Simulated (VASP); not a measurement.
# CuO (F-43m) in VASP: a series of runs

Runs on CuO. Level: PBE. Tasks: elastic constants, density of states, electric field gradients.

All numbers are computed with VASP 6.6.1; they aren't measurements. Logs are shortened: lines on timing, memory, paths and dates and some standing lists are left out, and cuts for length are marked.

## (1) The cell of the first run

The structure is cubic, space group F-43m (No. 216). The conventional cell has a = 4.655 Å, b = 4.655 Å, c = 4.655 Å, α = 90.00°, β = 90.00°, γ = 90.00°. Within 2.7 Å of Cu (site symmetry -43m) lie 4 O at 2.02 Å. Within 2.7 Å of O (site symmetry -43m) lie 4 Cu at 2.02 Å.

## (2) Elastic constants, PBE

The input, INCAR:

```
ALGO     = Normal         # electronic algorithm
EDIFF    = 1E-8           # SCF threshold, eV
ENCUT    = 600            # plane-wave cutoff, eV
GGA      = PE             # functional
IBRION   = 6              # ionic algorithm
ISIF     = 3              # what is computed and relaxed
ISMEAR   = -1             # smearing method
LASPH    = T              # aspherical terms in the spheres
LCHARG   = F              # write CHGCAR
LREAL    = F              # projectors in reciprocal space
LWAVE    = F              # write WAVECAR
NELM     = 80             # most SCF steps
NFREE    = 2            
NSW      = 1              # ionic steps
POTIM    = 0.015          # step
PREC     = Accurate       # precision mode
SIGMA    = 0.05           # smearing width, eV
```

The input, KPOINTS:

```
k-points
0
Gamma
  8 8 8
```

The input, POSCAR:

```
CuO
1.0
    0.0000000000      2.3272527300      2.3272527300
    2.3272527300      0.0000000000      2.3272527300
    2.3272527300      2.3272527300      0.0000000000
Cu O
1 1
Direct
    0.0000000000      0.0000000000      0.0000000000
    0.2500000000      0.2500000000      0.2500000000
```

Potentials or basis: VASP PAW PBE potentials, release 64 (Cu, O).

On the command line:

```sh
cat potpaw_PBE.64/Cu/POTCAR potpaw_PBE.64/O/POTCAR > POTCAR
mpirun -np 1 vasp_std > vasp.out
```

OUTCAR:

```text
EDIFF = 1E-8
   ENCUT = 600
   GGA = PE
   IBRION = 6
   ISIF = 3
   ISMEAR = -1
   LASPH = T
   LREAL = F
   NELM = 80
   NFREE = 2
   NSW = 1
   POTIM = 0.015
   PREC = Accurate

 ion  position               nearest neighbor table
   1  0.000  0.000  0.000-   2 2.02   2 2.02   2 2.02   2 2.02
   2  0.250  0.250  0.250-   1 2.02   1 2.02   1 2.02   1 2.02

  LATTYP: Found a face centered cubic cell.
 ALAT       =     4.6545054600

  Lattice vectors:

 A1 = (   0.0000000000,   2.3272527300,   2.3272527300)
 A2 = (   2.3272527300,   0.0000000000,   2.3272527300)
 A3 = (   2.3272527300,   2.3272527300,   0.0000000000)

Analysis of symmetry for initial positions (statically):
=====================================================================
 Subroutine PRICEL returns:
 Original cell was already a primitive cell.

 Routine SETGRP: Setting up the symmetry group for a
 face centered cubic supercell.

 Subroutine GETGRP returns: Found 24 space group operations
 (whereof 24 operations were pure point group operations)
 out of a pool of 48 trial point group operations.

The static configuration has the point symmetry T_d .

Analysis of symmetry for dynamics (positions and initial velocities):
=====================================================================
 Subroutine PRICEL returns:
 Original cell was already a primitive cell.

 Routine SETGRP: Setting up the symmetry group for a
 face centered cubic supercell.

 Subroutine GETGRP returns: Found 24 space group operations
 (whereof 24 operations were pure point group operations)
 out of a pool of 48 trial point group operations.

The dynamic configuration has the point symmetry T_d .

 Subroutine INISYM returns: Found 24 space group operations
 (whereof 24 operations are pure point group operations),
 and found     1 'primitive' translations

----------------------------------------------------------------------------------------

                                     Primitive cell

  volume of cell :      25.2093

  direct lattice vectors                    reciprocal lattice vectors
     0.000000000  2.327252730  2.327252730    -0.214845596  0.214845596  0.214845596
     2.327252730  0.000000000  2.327252730     0.214845596 -0.214845596  0.214845596
     2.327252730  2.327252730  0.000000000     0.214845596  0.214845596 -0.214845596

  length of vectors
     3.291232374  3.291232374  3.291232374     0.372123488  0.372123488  0.372123488

  position of ions in fractional coordinates (direct lattice)
     0.000000000  0.000000000  0.000000000
     0.250000000  0.250000000  0.250000000

  ion indices of the primitive-cell ions
   primitive index   ion index
                 1           1
                 2           2

----------------------------------------------------------------------------------------

 KPOINTS: k-points

Automatic generation of k-mesh.
 Grid dimensions read from file:
 generate k-points for:    8    8    8

 Generating k-lattice:
[... 106 lines left out ...]
  ---------------------------------------------------
  ext. energy  EPLUGINS =         0.00000000
  ---------------------------------------------------
  free energy    TOTEN  =        -9.51318703 eV

  energy without entropy =       -9.49220427  energy(sigma->0) =       -9.50269565

------------------------ aborting loop because EDIFF is reached ----------------------------------------

  FORCE on cell =-STRESS in cart. coord.  units (eV):
  Direction    XX          YY          ZZ          XY          YZ          ZX
  --------------------------------------------------------------------------------------
  -------------------------------------------------------------------------------------
  Total       -1.4632924     -1.4632924     -1.4632924      0.0000000      0.0000000      0.0000000
  in kB      -92.9995923    -92.9995923    -92.9995923      0.0000000      0.0000000      0.0000000
  external PRESSURE =     -92.9995923 kB  Pullay stress =       0.0000000 kB
[... 89 lines left out ...]
  FREE ENERGIE OF THE ION-ELECTRON SYSTEM (eV)
  ---------------------------------------------------
  free  energy   TOTEN  =        -9.5331725523 eV

  energy  without entropy=       -9.5127098756  energy(sigma->0) =       -9.52294121

[... ionic steps 4 to 14 ...]

--------------------------------------- Ionic step       15  -------------------------------------------

 number of electron      16.9999997 magnetization

------------------------ aborting loop because EDIFF is reached ----------------------------------------
[... 67 lines left out ...]
--------------------------------------- Ionic step       17  -------------------------------------------

 number of electron      16.9999992 magnetization

 Free energy of the ion-electron system (eV)
  ---------------------------------------------------
  ext. energy  EPLUGINS =         0.00000000
  ---------------------------------------------------
  free energy    TOTEN  =        -9.51288630 eV

  energy without entropy =       -9.49193129  energy(sigma->0) =       -9.50240879

 E-fermi :   3.0703     XC(G=0): -10.5744

 val. band max:        3.0501613153   @ k =   0.5000   0.0000   0.0000
 cond. band min:       3.0706189069   @ k =   0.0000   0.5000   0.0000
 fundamental gap:      0.0204575916
 Fermi energy:         3.0702516416

 k-point     1 :       0.0000    0.0000    0.0000
  band No.  band energies     occupation
      1     -15.2021      2.00000
      2      -1.3268      2.00000
      3      -1.2913      2.00000
      4      -1.2549      2.00000
      5       1.2315      2.00000
      6       1.2318      2.00000
      7       3.7646      0.00000
      8       3.7768      0.00000
      9       3.7986      0.00000
     10       3.9685      0.00000
     11      16.9137      0.00000
     12      16.9240      0.00000
[... 331 lines left out ...]
 k-point    24 :      -0.3750    0.2500    0.1250
  band No.  band energies     occupation
      1     -14.5798      2.00000
      2      -1.9254      2.00000
      3      -1.2844      2.00000
      4      -0.8690      2.00000
      5       1.1196      2.00000
      6       1.3028      2.00000
      7       1.4943      2.00000
      8       2.3511      2.00000
      9       2.7811      1.99386
     10      10.2659      0.00000
     11      10.8373      0.00000
     12      14.2052      0.00000

 [... further k-points ...]
[... 5 lines left out ...]
  --------------------------------------------------------------------------------------
  -------------------------------------------------------------------------------------
  Total       -1.4610191     -1.4607250     -1.4607250     -0.0000000      0.0252021     -0.0000000
  in kB      -92.8551143    -92.8364231    -92.8364231     -0.0000000      1.6017179     -0.0000000
  external PRESSURE =     -92.8426535 kB  Pullay stress =       0.0000000 kB
[... 17 lines left out ...]
  FREE ENERGIE OF THE ION-ELECTRON SYSTEM (eV)
  ---------------------------------------------------
  free  energy   TOTEN  =        -9.5128862970 eV

  energy  without entropy=       -9.4919312901  energy(sigma->0) =       -9.50240879

 INTERNAL STRAIN TENSORS FROM STRAINED CELLS
 ============================================

 INTERNAL STRAIN TENSOR FOR ION    1 for displacements in x,y,z  (eV/Angst):
          X           Y           Z          XY          YZ          ZX
  --------------------------------------------------------------------------------
  x    -0.00000     0.00000    -0.00000     0.00000     1.68896     0.00000
  y     0.00000     0.00000    -0.00000     0.00000     0.00000     1.68617
  z     0.00000     0.00000    -0.00000     1.68431     0.00000     0.00000

 INTERNAL STRAIN TENSORS FROM DISPLACED ATOMS
 ============================================

 INTERNAL STRAIN TENSOR FOR ION    1 for displacements in x,y,z  (eV/Angst):
          X           Y           Z          XY          YZ          ZX
  --------------------------------------------------------------------------------
  x     0.00000     0.00000     0.00000    -0.00000     1.67325    -0.00000
  y     0.00000     0.00000     0.00000    -0.00000    -0.00000     1.67325
  z     0.00000     0.00000     0.00000     1.67325    -0.00000     0.00000

 INTERNAL STRAIN TENSOR FOR ION    2 for displacements in x,y,z  (eV/Angst):
          X           Y           Z          XY          YZ          ZX
  --------------------------------------------------------------------------------
  x     0.00000     0.00000     0.00000    -0.00000    -1.68590     0.00000
  y     0.00000     0.00000     0.00000     0.00000    -0.00000    -1.68590
  z     0.00000     0.00000     0.00000    -1.68590     0.00000    -0.00000

 Eigenvectors and eigenvalues of the dynamical matrix
 ----------------------------------------------------

   1 f  =    7.151119 THz    44.931803 2PiTHz  238.535640 cm-1    29.574637 meV
             X         Y         Z           dx          dy          dz
      0.000000  0.000000  0.000000     0.000000   -0.437316   -0.093285
      1.163626  1.163626  1.163626     0.000000    0.874776    0.186601
[... 21 lines left out ...]
   6 f/i=    0.010659 THz     0.066975 2PiTHz    0.355560 cm-1     0.044084 meV
             X         Y         Z           dx          dy          dz
      0.000000  0.000000  0.000000    -0.099798    0.884463   -0.088423
      1.163626  1.163626  1.163626    -0.049891    0.442159   -0.044204

--------------------------------------------------------------------------------------------------------

 ELASTIC MODULI CONTR FROM IONIC RELAXATION (kBar)
 Direction    XX          YY          ZZ          XY          YZ          ZX
 --------------------------------------------------------------------------------
 XX          -0.0000     -0.0000     -0.0000      0.0000     -0.0000     -0.0000
 YY          -0.0000     -0.0000      0.0000      0.0000     -0.0000     -0.0000
 ZZ          -0.0000      0.0000     -0.0000     -0.0000     -0.0000     -0.0000
 XY           0.0000      0.0000     -0.0000    -67.1867      0.0000      0.0000
 YZ          -0.0000     -0.0000     -0.0000      0.0000    -67.1867     -0.0000
 ZX          -0.0000     -0.0000     -0.0000      0.0000     -0.0000    -67.1867
 --------------------------------------------------------------------------------

 TOTAL ELASTIC MODULI (kBar)
 Direction    XX          YY          ZZ          XY          YZ          ZX
 --------------------------------------------------------------------------------
 XX        1194.2404    899.7240    899.7240     -0.0000     -0.0000      0.0000
 YY         899.7240   1194.2404    899.7240      0.0000     -0.0000     -0.0000
 ZZ         899.7240    899.7240   1194.2404     -0.0000     -0.0000      0.0000
 XY          -0.0000      0.0000     -0.0000    447.0319      0.0000      0.0000
 YZ          -0.0000     -0.0000     -0.0000      0.0000    447.0319     -0.0000
 ZX           0.0000     -0.0000      0.0000      0.0000     -0.0000    447.0319
 --------------------------------------------------------------------------------
```

It took 5.6 min on 1 thread of Intel Xeon Platinum 8488C (Sapphire Rapids), shared host; peak memory 0.25 GiB.

Results:

* Elastic constants C11, C12, C44: 110, 81, 45 GPa
* Voigt bulk modulus: 90 GPa
* Highest phonon frequency at Γ, LO-TO splitting left out: 239 cm⁻¹

Phonon frequencies in cm⁻¹ (negative: imaginary):
```
              q point        frequencies
(0.000, 0.000, 0.000)  0 0 0 239 239 239
```

Elastic tensor in Voigt notation (GPa, in the Cartesian axes of the cell as first typed):
```
110  81  81   0   0   0
 81 110  81   0   0   0
 81  81 110   0   0   0
  0   0   0  45   0   0
  0   0   0   0  45   0
  0   0   0   0   0  45
```

Clamped-ion elastic tensor (GPa):
```
110  81  81   0   0   0
 81 110  81   0   0   0
 81  81 110   0   0   0
  0   0   0  51   0   0
  0   0   0   0  51   0
  0   0   0   0   0  51
```

Note on the elastic constants: the cell is under a tension of 9.3 GPa (a pressure of −9.3 GPa), the mean of the first three numbers on the first "in kB" line of OUTCAR. By convention, VASP's IBRION = 6 tables give the curvature of the energy in logarithmic strain, while the moduli and stability follow from the slopes of stress against strain. In a stressed cell the two differ by the pressure in the nine constants of the upper-left block (C11, C12, …, C33). So 9.3 GPa was taken from those nine, and the others, such as C44, are unchanged. That makes C11 110 GPa in place of 119, and the Voigt bulk modulus 90 GPa in place of 100. The table in the OUTCAR excerpt is as VASP printed it.

Caveat: the cell is under stress, which shifts elastic constants.

(Part 1 of 2 ends here.)
